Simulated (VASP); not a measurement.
# TePdS in VASP: settings compared

TePdS is run at these levels: PBEsol, LDA, r2SCAN, PBE0; tasks: relaxation of cell and atoms, single point.

Program: VASP 6.6.1. These are calculated values, not measurements. Logs are shortened: lines on timing, memory, paths and dates and some standing lists are left out, and cuts for length are marked.

## 1. The cell of the first run

The cell holds a slab with vacuum, 3 atoms: a = 4.013 Å, b = 4.013 Å, c = 30.655 Å, α = 90.00°, β = 90.00°, γ = 120.00°.

## 2. Relaxation of cell and atoms, PBEsol

Contents of INCAR:

```
  ALGO = Normal
  DIPOL = 0.5 0.5 0.294
  EDIFF = 1E-7
  EDIFFG = -0.005
  ENCUT = 500
  GGA = PS
  GGA_COMPAT = F
  IBRION = 2
  IDIPOL = 3
  ISIF = 3
  ISMEAR = -1
  LASPH = T
  LATTICE_CONSTRAINTS = .TRUE. .TRUE. .FALSE.
  LCHARG = F
  LDIPOL = T
  LREAL = F
  LWAVE = F
  NELM = 120
  NELMDL = -8
  NELMIN = 4
  NSW = 80
  PREC = Accurate
  SIGMA = 0.02
```

Contents of KPOINTS:

```
k-points
0
Gamma
  6 6 1
```

Contents of POSCAR:

```
TePdS
1.0
    4.0131658382      0.0000000000      0.0000000000
   -2.0065829191      3.4755035654      0.0000000000
    0.0000000000      0.0000000000     30.6553102384
Pd S Te
1 1 1
Direct
    0.3333333333      0.6666666667      0.2945200841
    0.6666666667      0.3333333333      0.3333345635
    0.6666666667      0.3333333333      0.2529062969
```

Potentials or basis: VASP PAW PBE potentials, release 64 (Pd, S, Te).

Started as:

```
cat potpaw_PBE.64/Pd/POTCAR potpaw_PBE.64/S/POTCAR potpaw_PBE.64/Te/POTCAR > POTCAR
mpirun -np 1 vasp_std > vasp.out
```

OUTCAR:

```text
EDIFF = 1E-7
   EDIFFG = -0.005
   ENCUT = 500
   GGA = PS
   IBRION = 2
   ISIF = 3
   ISMEAR = -1
   LASPH = T
   LREAL = F
   NELM = 120
   NELMDL = -8
   NELMIN = 4
   NSW = 80
   PREC = Accurate

 ion  position               nearest neighbor table
   1  0.333  0.667  0.295-   2 2.60   2 2.60   2 2.60   3 2.64   3 2.64   3 2.64
   2  0.667  0.333  0.333-   3 2.47   1 2.60   1 2.60   1 2.60
   3  0.667  0.333  0.253-   2 2.47   1 2.64   1 2.64   1 2.64

  LATTYP: Found a hexagonal cell.
 ALAT       =     4.0131658382
 C/A-ratio  =     7.6386851365

  Lattice vectors:

 A1 = (   4.0131658382,   0.0000000000,   0.0000000000)
 A2 = (  -2.0065829191,   3.4755035654,   0.0000000000)
 A3 = (   0.0000000000,   0.0000000000,  30.6553102384)

Analysis of symmetry for initial positions (statically):
=====================================================================
 Subroutine PRICEL returns:
 Original cell was already a primitive cell.

 Routine SETGRP: Setting up the symmetry group for a
 hexagonal supercell.

 Subroutine GETGRP returns: Found  6 space group operations
 (whereof  6 operations were pure point group operations)
 out of a pool of 24 trial point group operations.

The static configuration has the point symmetry C_3v.

Analysis of symmetry for dynamics (positions and initial velocities):
=====================================================================
 Subroutine PRICEL returns:
 Original cell was already a primitive cell.

 Routine SETGRP: Setting up the symmetry group for a
 hexagonal supercell.

 Subroutine GETGRP returns: Found  6 space group operations
 (whereof  6 operations were pure point group operations)
 out of a pool of 24 trial point group operations.

The dynamic configuration has the point symmetry C_3v.

 Subroutine INISYM returns: Found  6 space group operations
 (whereof  6 operations are pure point group operations),
 and found     1 'primitive' translations

----------------------------------------------------------------------------------------

                                     Primitive cell

  volume of cell :     427.5733

  direct lattice vectors                    reciprocal lattice vectors
     4.013165838  0.000000000  0.000000000     0.249179835  0.143864045  0.000000000
    -2.006582919  3.475503565  0.000000000     0.000000000  0.287728089  0.000000000
     0.000000000  0.000000000 30.655310238     0.000000000  0.000000000  0.032620776

  length of vectors
     4.013165838  4.013165838 30.655310238     0.287728089  0.287728089  0.032620776

  position of ions in fractional coordinates (direct lattice)
     0.333333333  0.666666667  0.294520084
     0.666666667  0.333333333  0.333334564
     0.666666667  0.333333333  0.252906297

  ion indices of the primitive-cell ions
   primitive index   ion index
                 1           1
                 2           2
                 3           3

----------------------------------------------------------------------------------------

 KPOINTS: k-points

Automatic generation of k-mesh.
 Grid dimensions read from file:
 generate k-points for:    6    6    1

 Generating k-lattice:

  Cartesian coordinates                     Fractional coordinates (reciprocal lattice)
     0.041529972  0.023977341  0.000000000     0.166666667  0.000000000  0.000000000
     0.000000000  0.047954682  0.000000000     0.000000000  0.166666667  0.000000000
     0.000000000  0.000000000  0.032620776     0.000000000  0.000000000  1.000000000

  Length of vectors
     0.047954682  0.047954682  0.032620776

  Shift w.r.t. Gamma in fractional coordinates (k-lattice)
     0.000000000  0.000000000  0.000000000

 Subroutine IBZKPT returns following result:
 ===========================================

 Found      7 irreducible k-points:

 Following reciprocal coordinates:
            Coordinates               Weight
  0.000000  0.000000  0.000000      1.000000
  0.166667  0.000000  0.000000      6.000000
  0.333333  0.000000  0.000000      6.000000
  0.500000  0.000000  0.000000      3.000000
  0.166667  0.166667  0.000000      6.000000
  0.333333  0.166667  0.000000     12.000000
  0.333333  0.333333  0.000000      2.000000
   k-points           NKPTS =      7   k-points in BZ     NKDIM =      7   number of bands    NBANDS=     15
   number of dos      NEDOS =    301   number of ions     NIONS =      3
   total plane-waves  NPLWV = 201600
   dimension x,y,z NGX =    30 NGY =   30 NGZ =  224
   dimension x,y,z NGXF=    60 NGYF=   60 NGZF=  448
   ions per type =               1   1   1
   NGX,Y,Z   is equivalent  to a cutoff of  12.43, 12.43, 12.15 a.u.
   NGXF,Y,Z  is equivalent  to a cutoff of  24.86, 24.86, 24.30 a.u.
 SYSTEM =  unknown system
   PREC   = accura    normal or accurate (medium, high low for compatibility)
   ISTART =      0    job   : 0-new  1-cont  2-samecut
   ICHARG =      2    charge: 1-file 2-atom 10-const
   ISPIN  =      1    spin polarized calculation?
   LNONCOLLINEAR =      F non collinear calculations
   LSORBIT =      F    spin-orbit coupling
   LASPH  =      T    aspherical Exc in radial PAW
   ENCUT  =  500.0 eV  36.75 Ry    6.06 a.u.   7.32  7.32 55.89*2*pi/ulx,y,z
   NELM   =    120;   NELMIN=  4; NELMDL= -8     # of ELM steps
   EDIFF  = 0.1E-06   stopping-criterion for ELM
   LREAL  =      F    real-space projection
   EDIFFG = -.5E-02   stopping-criterion for IOM
   NSW    =     80    number of steps for IOM
   IBRION =      2    ionic relax: 0-MD 1-quasi-New 2-CG
   NFREE  =      1    steps in history (QN), initial steepest desc. (CG)
   ISIF   =      3    stress and relaxation
   ISYM   =      2    0-nonsym 1-usesym 2-fastsym
   POTIM  = 0.5000    time-step for ionic-motion
   TEBEG  =    0.0;   TEEND  =   0.0 temperature during run
   PSTRESS=    0.0 pullay stress
   NELECT =      22.0000    total number of electrons
   NUPDOWN=      -1.0000    fix difference up-down
   EMIN   =  10.00;   EMAX   =-10.00  energy-range for DOS
   EFERMI =   0.00;   METHOD = LEGACY
   ISMEAR =    -1;   SIGMA  =   0.02  broadening in eV -4-tet -1-fermi 0-gaus
   EFERMI_NEDOS =   21; number of points for ismear=-14 and -15
   IALGO  =     38    algorithm
   IMIX   =      4    mixing-type and parameters
     AMIX     =   0.40;   BMIX     =  1.00
     AMIX_MAG =   1.60;   BMIX_MAG =  1.00
  volume/ion in A,a.u.               =     142.52       961.80
  Fermi-wavevector in a.u.,A,eV,Ry     =   0.608899  1.150653  5.044475  0.370758
  Thomas-Fermi vector in A             =   1.663898
   LORBIT       =      0    0 simple, 1 ext, 2 COOP (PROOUT), +10 PAW based schemes
   GGA     = PS    functional components
   LHFCALC =     F    Hartree Fock is set to
   AEXX    =    0.0000 exact exchange contribution
   IVDW    =     0    specifies the selected vdW correction
   LEPSILON=     F    determine dielectric tensor
   LRPA    =     F    only Hartree local field effects (RPA)
 conjugate gradient relaxation of ions
 non-spin polarized calculation
  energy-cutoff  :      500.00
  volume of cell :      427.57
 maximum number of plane-waves:     10905
 NGX is ok and might be reduce to    30
   NGX = 15   NGY = 15   NGZ =111

--------------------------------------- Ionic step        1  -------------------------------------------

 number of electron      22.0000009 magnetization

 Free energy of the ion-electron system (eV)
  ---------------------------------------------------
  ext. energy  EPLUGINS =         0.00000000
  ---------------------------------------------------
  free energy    TOTEN  =       -13.74910223 eV

  energy without entropy =      -13.74889873  energy(sigma->0) =      -13.74900048

------------------------ aborting loop because EDIFF is reached ----------------------------------------

  FORCE on cell =-STRESS in cart. coord.  units (eV):
  Direction    XX          YY          ZZ          XY          YZ          ZX
  --------------------------------------------------------------------------------------
  -------------------------------------------------------------------------------------
  Total       -1.6321037     -1.6321037     -1.1558071      0.0000000      0.0000000      0.0000000
  in kB       -6.1157223     -6.1157223     -4.3309720      0.0000000      0.0000000      0.0000000
  external PRESSURE =      -5.5208056 kB  Pullay stress =       0.0000000 kB
[... 92 lines left out ...]
  FREE ENERGIE OF THE ION-ELECTRON SYSTEM (eV)
  ---------------------------------------------------
  free  energy   TOTEN  =       -13.7826963362 eV

  energy  without entropy=      -13.7826296881  energy(sigma->0) =      -13.78266301

[... ionic steps 4 to 7 ...]

--------------------------------------- Ionic step        8  -------------------------------------------

 number of electron      21.9999995 magnetization

------------------------ aborting loop because EDIFF is reached ----------------------------------------
[... 69 lines left out ...]
--------------------------------------- Ionic step       10  -------------------------------------------

 number of electron      21.9999995 magnetization

 dipolmoment           0.000000      0.000000      0.112626 electrons x Angstroem

 Free energy of the ion-electron system (eV)
  ---------------------------------------------------
  ext. energy  EPLUGINS =         0.00000000
  ---------------------------------------------------
  free energy    TOTEN  =       -13.78685209 eV

  energy without entropy =      -13.78682591  energy(sigma->0) =      -13.78683900

 E-fermi :  -2.1759     XC(G=0):  -2.0850

 val. band max:       -2.3126113438   @ k =   0.0000   0.0000   0.0000
 cond. band min:      -2.0310103930   @ k =   0.3333   0.3333   0.0000
 fundamental gap:      0.2816009509
 Fermi energy:        -2.1759246157

 k-point     1 :       0.0000    0.0000    0.0000
  band No.  band energies     occupation
      1     -17.0859      2.00000
      2     -13.8942      2.00000
      3      -8.0818      2.00000
      4      -7.5097      2.00000
      5      -7.5097      2.00000
      6      -6.2713      2.00000
      7      -6.2713      2.00000
      8      -4.3924      2.00000
      9      -2.3489      1.99965
     10      -2.3489      1.99965
     11      -2.3126      1.99785
     12      -1.3641      0.00000
     13      -1.3641      0.00000
     14       0.0431      0.00000
[... 97 lines left out ...]
      4      -7.6416      2.00000
      5      -7.0606      2.00000
      6      -6.9951      2.00000
      7      -5.7150      2.00000
      8      -5.6483      2.00000
      9      -5.1882      2.00000
     10      -4.8654      2.00000
     11      -4.1699      2.00000
     12      -2.0310      0.00143
     13      -0.3652      0.00000
     14       2.6012      0.00000
     15       2.7987      0.00000

------------------------ aborting loop because EDIFF is reached ----------------------------------------

 vacuum level on the upper side and lower side of the slab       (xc-potential included)         0.693        -0.805

  FORCE on cell =-STRESS in cart. coord.  units (eV):
  Direction    XX          YY          ZZ          XY          YZ          ZX
  --------------------------------------------------------------------------------------
  -------------------------------------------------------------------------------------
  Total        0.0008812      0.0008812     -0.0046522      0.0000000      0.0000000     -0.0000000
  in kB        0.0034530      0.0034530     -0.0182305      0.0000000      0.0000000     -0.0000000
  external PRESSURE =      -0.0037748 kB  Pullay stress =       0.0000000 kB
[... 18 lines left out ...]
  FREE ENERGIE OF THE ION-ELECTRON SYSTEM (eV)
  ---------------------------------------------------
  free  energy   TOTEN  =       -13.7868520909 eV

  energy  without entropy=      -13.7868259100  energy(sigma->0) =      -13.78683900

 reached required accuracy - stopping structural energy minimisation

 vacuum level on the upper side and lower side of the slab         2.542         1.016
```

Wall time 11 min (1 thread of Intel Xeon 6975P-C (Granite Rapids), shared host); peak memory 0.54 GiB.

Results:

- Free energy: -13.7869 eV
- Relaxed cell: a = 3.924 Å, b = 3.924 Å, c = 30.655 Å, α = 90.00°, β = 90.00°, γ = 120.00°
- Space group after relaxing (to 0.1 Å): P3m1 (No. 156)
- Energy gained by relaxing: 12.6 meV/atom
- Ionic steps: 10
- Largest force after relaxing: 0.003 eV/Å
- Band gap on the k mesh: 0.28 eV (least direct gap 0.84 eV)

Forces in eV/Å, atoms in the order of the input:
```
Pd   0.000  0.000  0.000
S    0.000  0.000  0.003
Te   0.000  0.000 -0.003
```

Step by step:
```
step  energy change (eV)  largest force (eV/Å)  pressure (GPa)  volume (Å³)
   1              0.0000                0.4849           -0.55       427.57
   2             -0.0187                0.7122            0.43       405.42
   3             -0.0336                0.2104            0.01       413.97
   4             -0.0364                0.1184            0.00       411.69
   5             -0.0376                0.0250            0.00       407.78
   6             -0.0377                0.0128            0.00       408.56
   7             -0.0377                0.0156            0.00       408.67
   8             -0.0377                0.0095           -0.01       408.95
   9             -0.0377                0.0095           -0.01       408.93
  10             -0.0377                0.0035            0.00       408.85
```

Final structure:
```
Pd S Te
1.0
     3.92434    0.00000    0.00000
    -1.96217    3.39857    0.00000
     0.00000    0.00000   30.65531
Pd S Te
1 1 1
Direct
  0.33333 0.66667 0.29501
  0.66667 0.33333 0.33303
  0.66667 0.33333 0.25272
```

Levels at points of the mesh, in eV from the valence-band top:
```tsv
k point	band 9	band 10	band 11	band 12	band 13	band 14
(0.00, 0.00, 0.00)	-0.04	-0.04	0.00	0.95	0.95	2.36
(0.50, 0.00, 0.00)	-2.49	-1.95	-1.89	1.09	1.71	3.61
```

Caveat: the relaxation moved the vacuum too, so the length across it says nothing of the material; the PAW data sets were made with another functional, which shifts forces and pressure a little; spin-orbit coupling is left out, which moves the levels of the heavy elements.

## 3. Relaxation of cell and atoms, LDA

Contents of INCAR:

```
  PREC = Accurate
  ENCUT = 500
  EDIFF = 1E-7
  ISMEAR = -1
  SIGMA = 0.02
  LREAL = F
  LASPH = T
  NELM = 120
  ALGO = Normal
  ISIF = 3
  LWAVE = F
  LCHARG = F
  LDIPOL = T
  IDIPOL = 3
  DIPOL = 0.5 0.5 0.294
  GGA = CA
  IBRION = 2
  NSW = 80
  EDIFFG = -0.005
  GGA_COMPAT = F
  NELMIN = 4
  NELMDL = -8
  LATTICE_CONSTRAINTS = .TRUE. .TRUE. .FALSE.
```

Contents of KPOINTS:

```
Automatic mesh
0
Gamma
  6 6 1
```

POSCAR is that of step 2.

Potentials or basis: VASP PAW LDA potentials, release 64 (Pd, S, Te).

Started as:

```
cat potpaw_LDA.64/Pd/POTCAR potpaw_LDA.64/S/POTCAR potpaw_LDA.64/Te/POTCAR > POTCAR
mpirun -np 1 vasp_std > vasp.out
```

Wall time 8.8 min (1 thread of Intel Xeon 6975P-C (Granite Rapids), shared host); peak memory 0.42 GiB.

The run converged. Its results:

- Free energy: -14.7593 eV
- Relaxed cell: a = 3.880 Å, b = 3.880 Å, c = 30.655 Å, α = 90.00°, β = 90.00°, γ = 120.00°
- Space group after relaxing (to 0.1 Å): P3m1 (No. 156)
- Energy gained by relaxing: 29.6 meV/atom
- Ionic steps: 10
- Band gap on the k mesh: 0.23 eV (least direct gap 0.76 eV)

Forces in eV/Å, atoms in the order of the input:
```
Pd   0.000  0.000  0.002
S    0.000  0.000 -0.001
Te   0.000  0.000 -0.001
```

The path:
| step | energy change (eV) | largest force (eV/Å) | pressure (GPa) | volume (Å³) |
| --- | --- | --- | --- | --- |
| 1 | 0.0000 | 0.7544 | -0.85 | 427.57 |
| 2 | -0.0375 | 1.1998 | 0.78 | 393.50 |
| 3 | -0.0797 | 0.3138 | 0.01 | 407.15 |
| 4 | -0.0859 | 0.1733 | 0.01 | 403.79 |
| 5 | -0.0889 | 0.0113 | 0.00 | 398.72 |
| 6 | -0.0889 | 0.0103 | 0.01 | 399.22 |
| 7 | -0.0889 | 0.0144 | 0.00 | 399.38 |
| 8 | -0.0889 | 0.0109 | -0.01 | 399.73 |
| 9 | -0.0889 | 0.0086 | -0.01 | 399.62 |
| 10 | -0.0889 | 0.0022 | 0.00 | 399.59 |

Final structure:
```cif
data_structure
_symmetry_space_group_name_H-M 'P 1'
_symmetry_Int_Tables_number 1
_cell_length_a 3.8796
_cell_length_b 3.8796
_cell_length_c 30.6553
_cell_angle_alpha 90.000
_cell_angle_beta 90.000
_cell_angle_gamma 120.000
_cell_volume 399.59
loop_
_atom_site_label
_atom_site_type_symbol
_atom_site_fract_x
_atom_site_fract_y
_atom_site_fract_z
_atom_site_occupancy
Pd1 Pd 0.33333 0.66667 0.29519 1
S1 S 0.66667 0.33333 0.33294 1
Te1 Te 0.66667 0.33333 0.25263 1
```

Levels at points of the mesh, in eV from the valence-band top:
```
           k point  band 7  band 8  band 9  band 10  band 11  band 12  band 13  band 14  band 15
(0.00, 0.00, 0.00)   -4.13   -2.16   -0.13     0.00     0.00     0.97     0.97     2.37     3.34
(0.50, 0.00, 0.00)   -4.28   -3.14   -2.58    -2.02    -1.98     1.12     1.67     3.56     4.45
```

Caveat: the relaxation moved the vacuum too, so the length across it says nothing of the material; spin-orbit coupling is left out, which moves the levels of the heavy elements.

(Part 1 of 2 ends here.)
